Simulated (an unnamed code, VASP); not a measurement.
## Ca: VASP beside the unnamed code

The input INCAR:

```
PREC     = Accurate       # precision mode
ENCUT    = 520            # plane-wave cutoff, eV
EDIFF    = 1E-6           # SCF threshold, eV
ISMEAR   = 0              # smearing method
SIGMA    = 0.15           # smearing width, eV
LREAL    = F              # projectors in reciprocal space
LASPH    = T              # aspherical terms in the spheres
NELM     = 100            # most SCF steps
ALGO     = Normal         # electronic algorithm
ISIF     = 2              # what is computed and relaxed
LWAVE    = F              # write WAVECAR
LCHARG   = T              # write CHGCAR
GGA      = PE             # functional
LELF     = T              # ELF
LVHAR    = T            
NBANDS   = 11             # bands
```

File KPOINTS:

```
Automatic mesh
0
Gamma
  14 14 14
```

POSCAR

```
Ca
1.0
    0.0000000000      2.5706640000      2.9059680000
    2.5706640000      0.0000000000      2.9059680000
    2.5706640000      2.5706640000      0.0000000000
Ca
1
Direct
    0.0000000000      0.0000000000      0.0000000000
```

Input for the unnamed code:

```yaml
crystal:
  lattice:
    - [0.0, 2.570664, 2.905968]
    - [2.570664, 0.0, 2.905968]
    - [2.570664, 2.570664, 0.0]
  atoms:
    - { symbol: Ca, position: [0.0, 0.0, 0.0] }
basis:
  ecutwfc: 420
kpoints:
  mp_grid: { grid: [14, 14, 14] }
hamiltonian:
  xc: pbe
scf:
  occupations: { method: gaussian, width: 0.15 }
output:
  forces: true
  stress: true
  eigenvalues: true
```

Change from the starting cell: strain -0.080 along x and y, +0.040 along z, atoms carried along.

Alike in both runs: task single point; functional PBE; k mesh 14 × 14 × 14; occupations gaussian, width 0.15 eV; no spin polarisation.

```csv
,VASP,unnamed code
version,VASP 6.6.1,unnamed code
potentials or method,"VASP PAW PBE potentials, release 64 (Ca_sv)","scalar-relativistic, plane waves, PAW"
plane-wave cutoff (eV),520,420
valence electrons in the cell,10,10
```

|  | VASP | unnamed code | unnamed code less VASP |
| --- | --- | --- | --- |
| gap on the k mesh at the Fermi level (eV) | none | none | - |
| pressure (GPa) | 1.8 | 1.8 | 0.00 |
| traceless stress, the component that is largest in VASP (GPa) | -1.10 | -1.10 | 0.000 |

A gap of «none» marks a metal or a gap that the smearing closes.

How long it took:

|  | VASP | unnamed code |
| --- | --- | --- |
| wall time | not given | 4.2 s |
| run on | 1 core | 1 thread |
| processor | Intel Xeon Platinum 8559C (Emerald Rapids) | Arm Neoverse V1 |
| launch command | `mpirun -np 1 vasp_std > vasp.out` | `dft run input.yaml --threads 1 --pin off --max-ram 2560MiB --backend cpu --events-out ev --progress --plain --runs-dir out` |

Each run was timed once on a host shared with other jobs, which can slow it. A run may also have computed things that aren't shown. The unnamed code was a development build. These times show the scale of the cost.
